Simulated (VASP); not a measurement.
# PtS2 (P-3m1) in VASP: single point with PBE-based screened hybrid with 5 % exact exchange

Aim: the single point of PtS2 with PBE-based screened hybrid with 5 % exact exchange.

All numbers are computed with VASP 6.6.1; they aren't measurements. Logs are shortened: lines on timing, memory, paths and dates and some standing lists are left out, and cuts for length are marked.

## 1. The cell of the first run

It takes space group P-3m1 (No. 164, trigonal). Conventional cell: a = 3.553 Å, b = 3.553 Å, c = 5.123 Å, α = 90.00°, β = 90.00°, γ = 120.00°. Pt (site symmetry -3m) has 6 S at 2.39 Å within 3.2 Å. S (site symmetry 3m) has 3 Pt at 2.39 Å and 3 S at 3.20 Å within 3.2 Å.

## 2. Single point, PBE-based screened hybrid with 5 % exact exchange

POSCAR reads:

```
PtS2
1.0
    3.5526240946      0.0000000000      0.0000000000
   -1.7763120473      3.0766627160      0.0000000000
    0.0000000000      0.0000000000      5.1228306135
Pt S
1 2
Direct
    0.0000000000      0.0000000000      0.0000000000
    0.3333333333      0.6666666667      0.2392542175
    0.6666666667      0.3333333333      0.7607457825
```

INCAR.step1 reads:

```
SYSTEM = PtS2
PREC = Accurate
ENCUT = 520
EDIFF = 1E-5
ISMEAR = 0
SIGMA = 0.01
LREAL = .FALSE.
LASPH = .TRUE.
NELM = 100
ALGO = Normal
ISIF = 2
LWAVE = .TRUE.
LCHARG = .FALSE.
NBANDS = 18
GGA = PE
```

INCAR.step2 reads:

```
SYSTEM = PtS2
PREC = Accurate
ENCUT = 520
EDIFF = 1E-7
ISMEAR = 0
SIGMA = 0.01
LREAL = .FALSE.
LASPH = .TRUE.
NELM = 100
ALGO = Normal
ISIF = 2
LWAVE = .FALSE.
LCHARG = .FALSE.
GGA = PE
LHFCALC = .TRUE.
AEXX = 0.05
HFSCREEN = 0.3
PRECFOCK = Normal
NBANDS = 18
ISTART = 1
```

KPOINTS reads:

```
Automatic mesh
0
G
  6 6 2
  0 0 0
```

Potentials or basis: VASP PAW PBE potentials, release 64 (Pt, S).

Launch:

```console
$ cat potpaw_PBE.64/Pt/POTCAR potpaw_PBE.64/S/POTCAR > POTCAR
$ cp INCAR.step1 INCAR
$ mpirun -np 1 vasp_std > vasp.out
$ cp INCAR.step2 INCAR
$ mpirun -np 1 vasp_std > vasp.out
```

OUTCAR:

```text
SYSTEM = PtS2
   PREC = Accurate
   ENCUT = 520
   EDIFF = 1E-7
   ISMEAR = 0
   LREAL = .FALSE.
   LASPH = .TRUE.
   NELM = 100
   ISIF = 2
   GGA = PE
   LHFCALC = .TRUE.
   AEXX = 0.05
   HFSCREEN = 0.3
   PRECFOCK = Normal
   ISTART = 1

 ion  position               nearest neighbor table
   1  0.000  0.000  0.000-   2 2.39   3 2.39   2 2.39   3 2.39   3 2.39   2 2.39
   2  0.333  0.667  0.239-   1 2.39   1 2.39   1 2.39
   3  0.667  0.333  0.761-   1 2.39   1 2.39   1 2.39

  LATTYP: Found a hexagonal cell.
 ALAT       =     3.5526240946
 C/A-ratio  =     1.4419849883

  Lattice vectors:

 A1 = (   3.5526240946,   0.0000000000,   0.0000000000)
 A2 = (  -1.7763120473,   3.0766627160,   0.0000000000)
 A3 = (   0.0000000000,   0.0000000000,   5.1228306135)

Analysis of symmetry for initial positions (statically):
=====================================================================
 Subroutine PRICEL returns:
 Original cell was already a primitive cell.

 Routine SETGRP: Setting up the symmetry group for a
 hexagonal supercell.

 Subroutine GETGRP returns: Found 12 space group operations
 (whereof 12 operations were pure point group operations)
 out of a pool of 24 trial point group operations.

The static configuration has the point symmetry D_3d.

Analysis of symmetry for dynamics (positions and initial velocities):
=====================================================================
 Subroutine PRICEL returns:
 Original cell was already a primitive cell.

 Routine SETGRP: Setting up the symmetry group for a
 hexagonal supercell.

 Subroutine GETGRP returns: Found 12 space group operations
 (whereof 12 operations were pure point group operations)
 out of a pool of 24 trial point group operations.

The dynamic configuration has the point symmetry D_3d.

 Subroutine INISYM returns: Found 12 space group operations
 (whereof 12 operations are pure point group operations),
 and found     1 'primitive' translations

----------------------------------------------------------------------------------------

                                     Primitive cell

  volume of cell :      55.9937

  direct lattice vectors                    reciprocal lattice vectors
     3.552624095  0.000000000  0.000000000     0.281482074  0.162513751  0.000000000
    -1.776312047  3.076662716  0.000000000     0.000000000  0.325027503  0.000000000
     0.000000000  0.000000000  5.122830613     0.000000000  0.000000000  0.195204580

  length of vectors
     3.552624095  3.552624095  5.122830613     0.325027503  0.325027503  0.195204580

  position of ions in fractional coordinates (direct lattice)
     0.000000000  0.000000000  0.000000000
     0.333333333  0.666666667  0.239254217
     0.666666667  0.333333333  0.760745783

  ion indices of the primitive-cell ions
   primitive index   ion index
                 1           1
                 2           2
                 3           3

----------------------------------------------------------------------------------------

 KPOINTS: Automatic mesh

Automatic generation of k-mesh.
 Grid dimensions read from file:
 generate k-points for:    6    6    2

 Generating k-lattice:

  Cartesian coordinates                     Fractional coordinates (reciprocal lattice)
     0.046913679  0.027085625  0.000000000     0.166666667  0.000000000  0.000000000
     0.000000000  0.054171250  0.000000000     0.000000000  0.166666667  0.000000000
     0.000000000  0.000000000  0.097602290     0.000000000  0.000000000  0.500000000

  Length of vectors
     0.054171250  0.054171250  0.097602290

  Shift w.r.t. Gamma in fractional coordinates (k-lattice)
     0.000000000  0.000000000  0.000000000

 Subroutine IBZKPT returns following result:
 ===========================================

 Found     14 irreducible k-points:

 Following reciprocal coordinates:
            Coordinates               Weight
  0.000000  0.000000  0.000000      1.000000
  0.166667  0.000000  0.000000      6.000000
  0.333333 -0.000000  0.000000      6.000000
  0.500000  0.000000  0.000000      3.000000
  0.166667  0.166667  0.000000      6.000000
  0.333333  0.166667  0.000000     12.000000
  0.333333  0.333333  0.000000      2.000000
  0.000000  0.000000  0.500000      1.000000
  0.166667  0.000000  0.500000      6.000000
  0.333333 -0.000000  0.500000      6.000000
  0.500000  0.000000  0.500000      3.000000
  0.166667  0.166667  0.500000      6.000000
  0.333333  0.166667  0.500000     12.000000
  0.333333  0.333333  0.500000      2.000000
   k-points           NKPTS =     14   k-points in BZ     NKDIM =     72   number of bands    NBANDS=     18
   number of dos      NEDOS =    301   number of ions     NIONS =      3
   total plane-waves  NPLWV =  31360
   dimension x,y,z NGX =    28 NGY =   28 NGZ =   40
   dimension x,y,z NGXF=    56 NGYF=   56 NGZF=   80
   ions per type =               1   2
   NGX,Y,Z   is equivalent  to a cutoff of  13.10, 13.10, 12.98 a.u.
   NGXF,Y,Z  is equivalent  to a cutoff of  26.21, 26.21, 25.96 a.u.
 SYSTEM =  PtS2
   PREC   = accura    normal or accurate (medium, high low for compatibility)
   ISTART =      1    job   : 0-new  1-cont  2-samecut
   ICHARG =      0    charge: 1-file 2-atom 10-const
   ISPIN  =      1    spin polarized calculation?
   LNONCOLLINEAR =      F non collinear calculations
   LSORBIT =      F    spin-orbit coupling
   LASPH  =      T    aspherical Exc in radial PAW
   ENCUT  =  520.0 eV  38.22 Ry    6.18 a.u.   6.61  6.61  9.53*2*pi/ulx,y,z
   NELM   =    100;   NELMIN=  2; NELMDL=  0     # of ELM steps
   EDIFF  = 0.1E-06   stopping-criterion for ELM
   LREAL  =      F    real-space projection
   EDIFFG = 0.1E-05   stopping-criterion for IOM
   NSW    =      0    number of steps for IOM
   IBRION =     -1    ionic relax: 0-MD 1-quasi-New 2-CG
   NFREE  =      0    steps in history (QN), initial steepest desc. (CG)
   ISIF   =      2    stress and relaxation
   ISYM   =      3    0-nonsym 1-usesym 2-fastsym
   POTIM  = 0.5000    time-step for ionic-motion
   TEBEG  =    0.0;   TEEND  =   0.0 temperature during run
   PSTRESS=    0.0 pullay stress
   NELECT =      22.0000    total number of electrons
   NUPDOWN=      -1.0000    fix difference up-down
   EMIN   =  10.00;   EMAX   =-10.00  energy-range for DOS
   EFERMI =   0.00;   METHOD = LEGACY
   ISMEAR =     0;   SIGMA  =   0.01  broadening in eV -4-tet -1-fermi 0-gaus
   EFERMI_NEDOS =   21; number of points for ismear=-14 and -15
   IALGO  =     38    algorithm
   IMIX   =      1    mixing-type and parameters
     AMIX     =   0.40;   BMIX     =  1.00
     AMIX_MAG =   1.60;   BMIX_MAG =  1.00
  volume/ion in A,a.u.               =      18.66       125.95
  Fermi-wavevector in a.u.,A,eV,Ry     =   1.199046  2.265869 19.561265  1.437712
  Thomas-Fermi vector in A             =   2.334919
   LORBIT       =      0    0 simple, 1 ext, 2 COOP (PROOUT), +10 PAW based schemes
   GGA     = PE    functional components
   LHFCALC =     T    Hartree Fock is set to
   PRECFOCK=normal    Normal, Fast or Accurate (Low or Medium for compatibility)
   ENCUT4O =  -1.0   cutoff for four orbital integrals eV
   NKREDX  =     1    reduce k-point grid by
   NKREDY  =     1    reduce k-point grid by
   NKREDZ  =     1    reduce k-point grid by
   AEXX    =    0.0500 exact exchange contribution
   HFSCREEN=    0.3000 screening length (either q_TF or 0.3 A-1)
   HFSCREENC=   0.3000 screening length for correlation (either q_TF or 0.3 A-1)
   ENCUTFOCK=  -1.0 apply spherical cutoff to Coloumb kernel
   IVDW    =     0    specifies the selected vdW correction
   LEPSILON=     F    determine dielectric tensor
   LRPA    =     F    only Hartree local field effects (RPA)
 non-spin polarized calculation
 Gauss-broadening in eV      SIGMA  =   0.01
  energy-cutoff  :      520.00
  volume of cell :       55.99
 maximum number of plane-waves:      1536
 NGX is ok and might be reduce to    28

 number of electron      21.9999996 magnetization

 Free energy of the ion-electron system (eV)
  ---------------------------------------------------
  ext. energy  EPLUGINS =         0.00000000
  ---------------------------------------------------
  free energy    TOTEN  =       -15.91150315 eV

  energy without entropy =      -15.91150315  energy(sigma->0) =      -15.91150315

 E-fermi :   6.4185     XC(G=0): -10.1859

 val. band max:        6.3587055976   @ k =   0.0000   0.0000   0.0000
 cond. band min:       7.2848335037   @ k =   0.3333   0.3333   0.0000
 fundamental gap:      0.9261279062
 Fermi energy:         6.4184577999

 k-point     1 :       0.0000    0.0000    0.0000
  band No.  band energies     occupation
      1      -9.0517      2.00000
      2      -6.1922      2.00000
      3      -0.5845      2.00000
      4      -0.2141      2.00000
      5      -0.2141      2.00000
      6       2.5059      2.00000
[... 10 lines left out ...]
     17      14.6165      0.00000
     18      18.9613      0.00000

 k-point     2 :       0.1667    0.0000    0.0000
  band No.  band energies     occupation
      1      -8.7036      2.00000
      2      -6.3447      2.00000
      3      -0.2365      2.00000
      4       0.0025      2.00000
      5       0.0283      2.00000
      6       1.9584      2.00000
[... 10 lines left out ...]
     17      15.5793      0.00000
     18      16.5480      0.00000

 k-point     3 :       0.3333   -0.0000    0.0000
  band No.  band energies     occupation
      1      -7.8381      2.00000
      2      -6.6560      2.00000
      3      -0.1618      2.00000
      4       0.3692      2.00000
      5       0.8415      2.00000
      6       1.0745      2.00000
[... 10 lines left out ...]
     17      15.3324      0.00000
     18      16.0852      0.00000

 k-point     4 :       0.5000    0.0000    0.0000
  band No.  band energies     occupation
      1      -7.1470      2.00000
      2      -6.9393      2.00000
      3      -0.9532      2.00000
      4       0.4580      2.00000
      5       1.1497      2.00000
      6       2.1202      2.00000
[... 165 lines left out ...]
      4       0.0925      2.00000
      5       0.9440      2.00000
      6       1.6169      2.00000
[... 10 lines left out ...]
     17      15.5369      0.00000
     18      15.8776      0.00000

 k-point    13 :       0.3333    0.1667    0.5000
  band No.  band energies     occupation
      1      -7.1618      2.00000
      2      -6.8789      2.00000
      3      -0.6659      2.00000
      4       0.1123      2.00000
      5       0.9619      2.00000
      6       1.7814      2.00000
[... 10 lines left out ...]
     17      15.4932      0.00000
     18      16.9431      0.00000

 k-point    14 :       0.3333    0.3333    0.5000
  band No.  band energies     occupation
      1      -6.8967      2.00000
      2      -6.8967      2.00000
      3       0.0475      2.00000
      4       0.0475      2.00000
      5       0.1931      2.00000
      6       2.0327      2.00000
[... 10 lines left out ...]
     17      14.5634      0.00000
     18      17.2013      0.00000

------------------------ aborting loop because EDIFF is reached ----------------------------------------

  FORCE on cell =-STRESS in cart. coord.  units (eV):
  Direction    XX          YY          ZZ          XY          YZ          ZX
  --------------------------------------------------------------------------------------
  -------------------------------------------------------------------------------------
  Total        0.9327137      0.9327137      0.6911441      0.0000000      0.0000000     -0.0000000
  in kB       26.6882309     26.6882309     19.7760738      0.0000000      0.0000000     -0.0000000
  external PRESSURE =      24.3841786 kB  Pullay stress =       0.0000000 kB

 VOLUME and BASIS-vectors are now :
 -----------------------------------------------------------------------------
  energy-cutoff  :      520.00
  volume of cell :       55.99
      direct lattice vectors                 reciprocal lattice vectors
     3.552624095  0.000000000  0.000000000     0.281482074  0.162513751  0.000000000
    -1.776312047  3.076662716  0.000000000     0.000000000  0.325027503  0.000000000
     0.000000000  0.000000000  5.122830613     0.000000000  0.000000000  0.195204580

 POSITION                                       TOTAL-FORCE (eV/Angst)
 -----------------------------------------------------------------------------------
      0.00000      0.00000      0.00000        -0.000000      0.000000      0.000000
     -0.00000      2.05111      1.22566         0.000000     -0.000000     -0.042172
      1.77631      1.02555      3.89717         0.000000      0.000000      0.042172
 -----------------------------------------------------------------------------------
    total drift:                               -0.000001     -0.000000      0.000002

  FREE ENERGIE OF THE ION-ELECTRON SYSTEM (eV)
  ---------------------------------------------------
  free  energy   TOTEN  =       -15.9115031533 eV

  energy  without entropy=      -15.9115031533  energy(sigma->0) =      -15.91150315
```

Wall time 15 min (1 thread of Intel Xeon 8481C, shared host); peak memory 0.29 GiB.

Results:

- Free energy: -15.9115 eV
- Pressure: 2.4 GPa
- Largest force: 0.042 eV/Å
- Band gap on the k mesh: 0.93 eV (least direct gap 1.65 eV)

Forces in eV/Å, atoms in the order of the input:
```
Pt   0.000  0.000  0.000
S    0.000  0.000 -0.042
S    0.000  0.000  0.042
```

Levels at points of the mesh, in eV from the valence-band top:
```tsv
k point	band 8	band 9	band 10	band 11	band 12	band 13	band 14	band 15
(0.00, 0.00, 0.00)	-2.07	-1.03	-1.03	0.00	2.23	2.23	4.90	5.60
(0.50, 0.00, 0.00)	-3.16	-3.14	-3.05	-2.47	1.67	2.69	5.60	6.62
(0.00, 0.00, 0.50)	-2.60	-1.27	-1.27	-1.16	2.76	2.76	5.71	7.27
(0.50, 0.00, 0.50)	-3.17	-2.77	-2.74	-1.44	1.86	2.35	5.25	5.64
```

Caveat: the k points lie up to 0.61 Å⁻¹ apart; the PAW data sets were made with another functional, which shifts forces and pressure a little; spin-orbit coupling is left out, which moves the levels of the heavy elements.
